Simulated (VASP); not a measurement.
# Ti (Fd-3m) in VASP: a series of runs, part 2 of 3

VASP 6.6.1. Earlier steps stand in the parts before.

## (3) Electric field gradients, PBE (volume scaled by 0.97)

The input, INCAR:

```
PREC     = Accurate       # precision mode
ENCUT    = 520            # plane-wave cutoff, eV
EDIFF    = 1E-8           # SCF threshold, eV
ISMEAR   = -1             # smearing method
SIGMA    = 0.05           # smearing width, eV
LREAL    = False          # projectors in reciprocal space
LASPH    = True           # aspherical terms in the spheres
NELM     = 60             # most SCF steps
ALGO     = Normal         # electronic algorithm
ISIF     = 2              # what is computed and relaxed
LWAVE    = False          # write WAVECAR
LCHARG   = False          # write CHGCAR
GGA      = PE             # functional
LEFG     = True         
NBANDS   = 19             # bands
```

The input, KPOINTS:

```
Automatic mesh
0
Gamma
  11 11 11
```

The input, POSCAR:

```
Ti
1.0
    0.0000000000      2.8108491397      2.8108491397
    2.8108491397      0.0000000000      2.8108491397
    2.8108491397      2.8108491397      0.0000000000
Ti
2
Direct
    0.0000000000      0.0000000000      0.0000000000
    0.2500000000      0.2500000000      0.2500000000
```

Potentials or basis: VASP PAW PBE potentials, release 64 (Ti_sv).

Run with:

```
$ cat potpaw_PBE.64/Ti_sv/POTCAR > POTCAR
$ mpirun -np 1 vasp_std > vasp.out
```

OUTCAR:

```text
PREC = Accurate
   ENCUT = 520
   EDIFF = 1E-8
   ISMEAR = -1
   LREAL = False
   LASPH = True
   NELM = 60
   ISIF = 2
   GGA = PE

 ion  position               nearest neighbor table
   1  0.000  0.000  0.000-   2 2.43   2 2.43   2 2.43   2 2.43
   2  0.250  0.250  0.250-   1 2.43   1 2.43   1 2.43   1 2.43

  LATTYP: Found a face centered cubic cell.
 ALAT       =     5.6216982794

  Lattice vectors:

 A1 = (   0.0000000000,   2.8108491397,   2.8108491397)
 A2 = (   2.8108491397,   0.0000000000,   2.8108491397)
 A3 = (   2.8108491397,   2.8108491397,   0.0000000000)

Analysis of symmetry for initial positions (statically):
=====================================================================
 Subroutine PRICEL returns:
 Original cell was already a primitive cell.

 Routine SETGRP: Setting up the symmetry group for a
 face centered cubic supercell.

 Subroutine GETGRP returns: Found 48 space group operations
[... 717 lines left out ...]
  volume of cell :       44.42
      direct lattice vectors                 reciprocal lattice vectors
     0.000000000  2.810849140  2.810849140    -0.177882190  0.177882190  0.177882190
     2.810849140  0.000000000  2.810849140     0.177882190 -0.177882190  0.177882190
     2.810849140  2.810849140  0.000000000     0.177882190  0.177882190 -0.177882190

 POSITION                                       TOTAL-FORCE (eV/Angst)
 -----------------------------------------------------------------------------------
      0.00000      0.00000      0.00000        -0.000000     -0.000000     -0.000000
      1.40542      1.40542      1.40542         0.000000      0.000000      0.000000
 -----------------------------------------------------------------------------------
    total drift:                                0.000000     -0.000000      0.000000

  FREE ENERGIE OF THE ION-ELECTRON SYSTEM (eV)
  ---------------------------------------------------
  free  energy   TOTEN  =       -10.9909674514 eV

  energy  without entropy=      -10.9328316859  energy(sigma->0) =      -10.96189957

 Electric field gradients (V/A^2)
---------------------------------------------------------------------
 ion       V_xx      V_yy      V_zz      V_xy      V_xz      V_yz
---------------------------------------------------------------------
   1       0.000    -0.000    -0.000    -0.001    -0.001    -0.001
   2       0.000    -0.000    -0.000    -0.001    -0.001    -0.001
---------------------------------------------------------------------

 Electric field gradients after diagonalization (V/A^2)
 (convention: |V_zz| > |V_xx| > |V_yy|)
----------------------------------------------------------------------
 ion       V_xx      V_yy      V_zz     asymmetry (V_yy - V_xx)/ V_zz
----------------------------------------------------------------------
   1       0.001     0.001    -0.003       0.000
   2       0.001     0.001    -0.003       0.000
----------------------------------------------------------------------

           NMR quadrupolar parameters

 Cq : quadrupolar parameter    Cq=e*Q*V_zz/h
 eta: asymmetry parameters     (V_yy - V_xx)/ V_zz
 Q  : nuclear electric quadrupole moment in mb (millibarn)
----------------------------------------------------------------------
 ion       Cq(MHz)       eta       Q (mb)
----------------------------------------------------------------------
   1      -0.000       0.000       1.000
   2      -0.000       0.000       1.000
----------------------------------------------------------------------
```

OSZICAR:

```text
N       E                     dE             d eps       ncg     rms          rms(c)
DAV:   1     0.268109098402E+03    0.26811E+03   -0.12695E+04  2128   0.146E+03
DAV:   2     0.133570429615E+02   -0.25475E+03   -0.25077E+03  2166   0.429E+02
DAV:   3    -0.105410274041E+02   -0.23898E+02   -0.23175E+02  4074   0.117E+02
DAV:   4    -0.116765751378E+02   -0.11355E+01   -0.11297E+01  2546   0.245E+01
DAV:   5    -0.117400511530E+02   -0.63476E-01   -0.63410E-01  3178   0.449E+00    0.889E+00
DAV:   6    -0.109104072907E+02    0.82964E+00   -0.59076E+00  2733   0.186E+01    0.275E+00
DAV:   7    -0.109512118964E+02   -0.40805E-01   -0.19654E-01  2890   0.347E+00    0.213E+00
DAV:   8    -0.109899762431E+02   -0.38764E-01   -0.16511E-01  2346   0.331E+00    0.807E-01
DAV:   9    -0.109906194173E+02   -0.64317E-03   -0.26563E-02  2323   0.136E+00    0.232E-01
DAV:  10    -0.109909435559E+02   -0.32414E-03   -0.23636E-03  2554   0.380E-01    0.599E-02
DAV:  11    -0.109909623951E+02   -0.18839E-04   -0.29094E-04  3117   0.115E-01    0.252E-02
DAV:  12    -0.109909675720E+02   -0.51769E-05   -0.15089E-05  2387   0.316E-02    0.248E-03
DAV:  13    -0.109909675038E+02    0.68260E-07   -0.59373E-07  3245   0.486E-03    0.706E-04
DAV:  14    -0.109909674044E+02    0.99352E-07   -0.41014E-08  2012   0.124E-03    0.160E-04
DAV:  15    -0.109909674639E+02   -0.59488E-07   -0.32955E-09  1271   0.651E-04    0.180E-04
DAV:  16    -0.109909674494E+02    0.14546E-07   -0.70239E-10  1193   0.316E-04    0.315E-05
DAV:  17    -0.109909674514E+02   -0.20759E-08   -0.26974E-10  1187   0.149E-04
   1 F= -.10990967E+02 E0= -.10961900E+02  d E =-.581358E-01
```

Wall time 41 s (1 thread of Intel Xeon Platinum 8488C (Sapphire Rapids), shared host); peak memory 0.19 GiB.

Results:

| Quantity | Value |
| --- | --- |
| Free energy | -10.9910 eV |
| Pressure | 1.2 GPa |
| Band gap on the k mesh | zero (band 12 reaches 5.67 eV, above the bottom of band 13 at 5.46 eV) |

Caveat: the cell differs from its parent crystal (volume scaled by 0.97); without QUAD_EFG the Cq values of the log hold for a quadrupole moment of 1 mb, not for the nuclei.

## (4) Electric field gradients, PBE

This run uses another cell than the first one, of 22.90 Å³/atom, 1.063 times its volume.

The input, INCAR:

```
PREC     = Accurate       # precision mode
ENCUT    = 520            # plane-wave cutoff, eV
EDIFF    = 1E-8           # SCF threshold, eV
ISMEAR   = -1             # smearing method
SIGMA    = 0.05           # smearing width, eV
LREAL    = F              # projectors in reciprocal space
LASPH    = T              # aspherical terms in the spheres
NELM     = 100            # most SCF steps
ALGO     = Normal         # electronic algorithm
ISIF     = 2              # what is computed and relaxed
LWAVE    = F              # write WAVECAR
LCHARG   = F              # write CHGCAR
GGA      = PE             # functional
LEFG     = T            
NBANDS   = 19             # bands
```

KPOINTS is that of step 3.

The input, POSCAR:

```
Ti
1.0
    0.0000000000      2.8395332550      2.8395332550
    2.8395332550      0.0000000000      2.8395332550
    2.8395332550      2.8395332550      0.0000000000
Ti
2
Direct
    0.0000000000      0.0000000000      0.0000000000
    0.2500000000      0.2500000000      0.2500000000
```

Potentials or basis: VASP PAW PBE potentials, release 64 (Ti_sv).

Run with:

```
$ cat potpaw_PBE.64/Ti_sv/POTCAR > POTCAR
$ mpirun -np 1 vasp_std > vasp.out
```

OUTCAR:

```text
PREC = Accurate
   ENCUT = 520
   EDIFF = 1E-8
   ISMEAR = -1
   LREAL = F
   LASPH = T
   NELM = 100
   ISIF = 2
   GGA = PE

 ion  position               nearest neighbor table
   1  0.000  0.000  0.000-   2 2.46   2 2.46   2 2.46   2 2.46
   2  0.250  0.250  0.250-   1 2.46   1 2.46   1 2.46   1 2.46

  LATTYP: Found a face centered cubic cell.
 ALAT       =     5.6790665100

  Lattice vectors:

 A1 = (   0.0000000000,   2.8395332550,   2.8395332550)
 A2 = (   2.8395332550,   0.0000000000,   2.8395332550)
 A3 = (   2.8395332550,   2.8395332550,   0.0000000000)

[... 741 lines left out ...]
  free  energy   TOTEN  =       -10.9965965023 eV

  energy  without entropy=      -10.9363108708  energy(sigma->0) =      -10.96645369

 Electric field gradients (V/A^2)
---------------------------------------------------------------------
 ion       V_xx      V_yy      V_zz      V_xy      V_xz      V_yz
---------------------------------------------------------------------
   1       0.000    -0.000     0.000    -0.001    -0.001    -0.001
   2       0.000     0.000    -0.000    -0.001    -0.001    -0.001
---------------------------------------------------------------------

 Electric field gradients after diagonalization (V/A^2)
 (convention: |V_zz| > |V_xx| > |V_yy|)
----------------------------------------------------------------------
 ion       V_xx      V_yy      V_zz     asymmetry (V_yy - V_xx)/ V_zz
----------------------------------------------------------------------
   1       0.001     0.001    -0.003       0.000
   2       0.001     0.001    -0.003       0.000
----------------------------------------------------------------------

           NMR quadrupolar parameters

 Cq : quadrupolar parameter    Cq=e*Q*V_zz/h
 eta: asymmetry parameters     (V_yy - V_xx)/ V_zz
 Q  : nuclear electric quadrupole moment in mb (millibarn)
----------------------------------------------------------------------
 ion       Cq(MHz)       eta       Q (mb)
----------------------------------------------------------------------
   1      -0.000       0.000       1.000
   2      -0.000       0.000       1.000
----------------------------------------------------------------------
```

OSZICAR:

```text
N       E                     dE             d eps       ncg     rms          rms(c)
DAV:   1     0.266496216084E+03    0.26650E+03   -0.12632E+04  2128   0.145E+03
DAV:   2     0.132744506052E+02   -0.25322E+03   -0.24923E+03  2167   0.428E+02
DAV:   3    -0.105793365187E+02   -0.23854E+02   -0.23103E+02  4115   0.117E+02
DAV:   4    -0.117313507315E+02   -0.11520E+01   -0.11450E+01  2484   0.245E+01
DAV:   5    -0.118008476537E+02   -0.69497E-01   -0.69441E-01  3179   0.469E+00    0.861E+00
DAV:   6    -0.109174615350E+02    0.88339E+00   -0.64314E+00  2762   0.191E+01    0.267E+00
DAV:   7    -0.109577451167E+02   -0.40284E-01   -0.21302E-01  2939   0.365E+00    0.209E+00
DAV:   8    -0.109952176420E+02   -0.37473E-01   -0.17923E-01  2354   0.361E+00    0.919E-01
DAV:   9    -0.109963576490E+02   -0.11400E-02   -0.30405E-02  2341   0.152E+00    0.168E-01
DAV:  10    -0.109965818724E+02   -0.22422E-03   -0.20892E-03  2782   0.358E-01    0.685E-02
DAV:  11    -0.109965916122E+02   -0.97398E-05   -0.26875E-04  2929   0.110E-01    0.271E-02
DAV:  12    -0.109965962308E+02   -0.46186E-05   -0.14374E-05  2442   0.304E-02    0.684E-03
DAV:  13    -0.109965965420E+02   -0.31114E-06   -0.13785E-06  2633   0.986E-03    0.116E-03
DAV:  14    -0.109965964236E+02    0.11834E-06   -0.85259E-08  2398   0.205E-03    0.683E-04
DAV:  15    -0.109965965043E+02   -0.80728E-07   -0.17466E-08  2201   0.134E-03    0.149E-04
DAV:  16    -0.109965965023E+02    0.19986E-08   -0.64921E-10  1217   0.190E-04
   1 F= -.10996597E+02 E0= -.10966454E+02  d E =-.602856E-01
```

Run time: 36 s. Hardware: 1 thread of Intel Xeon Platinum 8488C (Sapphire Rapids), shared host; peak memory 0.18 GiB.

Results:

```
Free energy            : -10.9966 eV
Pressure               : 0.0 GPa
Band gap on the k mesh : zero (band 12 reaches 5.40 eV, above the bottom of band 13 at 5.21 eV)
```

Caveat: without QUAD_EFG the Cq values of the log hold for a quadrupole moment of 1 mb, not for the nuclei.

## (5) Electric field gradients, PBE (volume scaled by 1.03)

The input, INCAR:

```
SYSTEM = Ti
PREC = Accurate
ENCUT = 520
EDIFF = 1E-8
ISMEAR = -1
SIGMA = 0.05
LREAL = .FALSE.
LASPH = .TRUE.
NELM = 60
ALGO = Normal
ISIF = 2
LWAVE = .FALSE.
LCHARG = .FALSE.
GGA = PE
LEFG = .TRUE.
NBANDS = 19
```

The input, KPOINTS:

```
Automatic mesh
0
G
  11 11 11
  0 0 0
```

The input, POSCAR:

```
Ti
1.0
    0.0000000000      2.8676492741      2.8676492741
    2.8676492741      0.0000000000      2.8676492741
    2.8676492741      2.8676492741      0.0000000000
Ti
2
Direct
    0.0000000000      0.0000000000      0.0000000000
    0.2500000000      0.2500000000      0.2500000000
```

Potentials or basis: VASP PAW PBE potentials, release 64 (Ti_sv).

Run with:

```
$ cat potpaw_PBE.64/Ti_sv/POTCAR > POTCAR
$ mpirun -np 1 vasp_std > vasp.out
```

OUTCAR:

```text
SYSTEM = Ti
   PREC = Accurate
   ENCUT = 520
   EDIFF = 1E-8
   ISMEAR = -1
   LREAL = .FALSE.
   LASPH = .TRUE.
   NELM = 60
   ISIF = 2
   GGA = PE

 ion  position               nearest neighbor table
   1  0.000  0.000  0.000-   2 2.48   2 2.48   2 2.48   2 2.48
   2  0.250  0.250  0.250-   1 2.48   1 2.48   1 2.48   1 2.48

  LATTYP: Found a face centered cubic cell.
 ALAT       =     5.7352985482

  Lattice vectors:

 A1 = (   0.0000000000,   2.8676492741,   2.8676492741)
 A2 = (   2.8676492741,   0.0000000000,   2.8676492741)
[... 742 lines left out ...]
  ---------------------------------------------------
  free  energy   TOTEN  =       -10.9926792937 eV

  energy  without entropy=      -10.9293030120  energy(sigma->0) =      -10.96099115

 Electric field gradients (V/A^2)
---------------------------------------------------------------------
 ion       V_xx      V_yy      V_zz      V_xy      V_xz      V_yz
---------------------------------------------------------------------
   1      -0.000    -0.000    -0.000    -0.001    -0.001    -0.001
   2       0.000    -0.000    -0.000    -0.001    -0.001    -0.001
---------------------------------------------------------------------

 Electric field gradients after diagonalization (V/A^2)
 (convention: |V_zz| > |V_xx| > |V_yy|)
----------------------------------------------------------------------
 ion       V_xx      V_yy      V_zz     asymmetry (V_yy - V_xx)/ V_zz
----------------------------------------------------------------------
   1       0.001     0.001    -0.002       0.000
   2       0.001     0.001    -0.002       0.000
----------------------------------------------------------------------

           NMR quadrupolar parameters

 Cq : quadrupolar parameter    Cq=e*Q*V_zz/h
 eta: asymmetry parameters     (V_yy - V_xx)/ V_zz
 Q  : nuclear electric quadrupole moment in mb (millibarn)
----------------------------------------------------------------------
 ion       Cq(MHz)       eta       Q (mb)
----------------------------------------------------------------------
   1      -0.000       0.000       1.000
   2      -0.000       0.000       1.000
----------------------------------------------------------------------
```

Run time: 38 s. Hardware: 1 thread of Intel Xeon Platinum 8488C (Sapphire Rapids), shared host; peak memory 0.19 GiB.

What came out:

| Property | Result |
| --- | --- |
| Free energy | -10.9927 eV |
| Pressure | -1.0 GPa |
| Band gap on the k mesh | zero (band 12 reaches 5.15 eV, above the bottom of band 13 at 4.97 eV) |

Caveat: the cell differs from its parent crystal (volume scaled by 1.03); without QUAD_EFG the Cq values of the log hold for a quadrupole moment of 1 mb, not for the nuclei.

(Continued in part 3 of 3.)
